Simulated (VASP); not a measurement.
Wanted: the native input for a VASP 6.6.1 run.

- Task: single point
- Functional: PBE
- Potentials or basis: VASP PAW PBE potentials, release 64 (Mn_sv, O_h)
- Cutoff: 1340 eV
- k mesh: 5 × 5 × 7
- Occupations: gaussian, width 0.3 eV
- Spin: no spin polarisation
- Dipole correction: no
- Further INCAR settings: ALGO = Normal; EDIFF = 1e-06; NBANDS = 36

The structure of MnO2 lies in POSCAR:

```
MnO2
1.0
    4.3983000000      0.0000000000      0.0000000000
    0.0000000000      4.3983000000      0.0000000000
    0.0000000000      0.0000000000      2.8730000000
Mn O
2 4
Direct
    0.0000000000      0.0000000000      0.0000000000
    0.5000000000      0.5000000000      0.5000000000
    0.3051500000      0.3051500000      0.0000000000
    0.1948500000      0.8051500000      0.5000000000
    0.6948500000      0.6948500000      0.0000000000
    0.8051500000      0.1948500000      0.5000000000
```

The input as run:

INCAR

```
SYSTEM = MnO2
  ALGO = Normal
  EDIFF = 1E-6
  ENCUT = 1340
  GGA = PE
  GGA_COMPAT = .False.
  ISIF = 2
  ISMEAR = 0
  LASPH = .True.
  LCHARG = .True.
  LELF = .True.
  LREAL = .False.
  LVHAR = .True.
  LWAVE = .False.
  NBANDS = 36
  NELM = 120
  PREC = Accurate
  SIGMA = 0.3
```

KPOINTS

```
k-points
0
Gamma
  5 5 7
  0 0 0
```

Potentials or basis: VASP PAW PBE potentials, release 64 (Mn_sv, O_h).

Run with:

```console
$ cat potpaw_PBE.64/Mn_sv/POTCAR potpaw_PBE.64/O_h/POTCAR > POTCAR
$ mpirun -np 1 vasp_std > vasp.out
```

Results of the run:

```
Pressure               : -6.4 GPa
Largest force          : 0.257 eV/Å
Band gap on the k mesh : zero (bands 27 and 28 overlap by 0.76 eV)
```

Caveat: the stress differs along the axes, from -10 to -4 GPa; so wide a smearing shifts energies and pressures; the run has no spin polarisation; semilocal functionals often make such compounds metallic where correlation or magnetic order opens a gap, which also shifts bond lengths.

Run time: 3.3 min on 1 thread of Intel(R) Xeon(R) Platinum 8259CL CPU @ 2.50GHz (Skylake/Cascade Lake) (shared host), peak memory 0.4 GiB.
